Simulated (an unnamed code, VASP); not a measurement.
Two plane-wave programs on In

File INCAR:

```
AGGAC = 1.0 ; AGGAX = 1.0
ALDAC = 0.0 ; ALDAX = 1.0
ALGO = Normal ; EDIFF = 1E-6
EDIFFG = -0.01 ; ENCUT = 600
GGA = B5 ; IBRION = 2
ISIF = 3 ; ISMEAR = -1
LASPH = T ; LCHARG = F
LREAL = F ; LWAVE = F
NELM = 60 ; NSW = 80
PREC = Accurate ; SIGMA = 0.1
```

The input KPOINTS:

```
k-points
0
Gamma
  11 11 3
```

Contents of POSCAR:

```
In
1.0
    3.3313943041      0.0000000000      0.0000000000
   -1.6656971520      2.8850720974      0.0000000000
    0.0000000000      0.0000000000     10.8803337972
In
4
Direct
    0.0000000000      0.0000000000      0.0000000000
    0.0000000000      0.0000000000      0.5000000000
    0.3333333333      0.6666666667      0.2500000000
    0.6666666667      0.3333333333      0.7500000000
```

Input for the unnamed code:

```yaml
crystal:
  lattice:
    - [3.3313943041, 0.0, 0.0]
    - [-1.665697152, 2.8850720974, 0.0]
    - [0.0, 0.0, 10.8803337972]
  atoms:
    - { symbol: In, position: [0.0, 0.0, 0.0] }
    - { symbol: In, position: [0.0, 0.0, 0.5] }
    - { symbol: In, position: [0.3333333333, 0.6666666667, 0.25] }
    - { symbol: In, position: [0.6666666667, 0.3333333333, 0.75] }
hamiltonian:
  xc: blyp
  pseudopotentials:
    kind: paw
    paw:
      In: "pseudopotentials/In.paw"
basis:
  ecutwfc: 420
  fft_grid_basis: typed
kpoints:
  mp_grid: { grid: [11, 11, 3], shift: [0, 0, 0] }
magnetization:
  spin_polarized: false
scf:
  occupations: { method: fermi_dirac, width: 0.1 }
relax:
  max_steps: 60
  f_tol: 0.01
  cell: {}
```

Alike in both runs: task relaxation of cell and atoms; functional BLYP; k mesh 11 × 11 × 3; occupations fermi-dirac, width 0.1 eV; no spin polarisation.

|  | VASP | unnamed code |
| --- | --- | --- |
| version | VASP 6.6.1 | unnamed code |
| potentials or method | VASP PAW PBE potentials, release 64 (In_d) | plane waves (420 eV) with PAW, scalar-relativistic |
| plane-wave cutoff (eV) | 600 | 420 |
| valence electrons in the cell | 52 | 52 |

VASP gave:

| Property | Result |
| --- | --- |
| relaxed volume (Å³/atom) | 31.09 |
| relaxed length of the cell vector where the two differ most in proportion (Å) | 3.535 |

Question: Estimate the unnamed code's values.

Answer: Relaxed volume (Å³/atom): 31.16; relaxed length of the cell vector where the two differ most in proportion (Å): 3.539.

VASP's potentials were made for PBE, not for BLYP.

Noted on VASP's run: the volume moved by over 15 %.
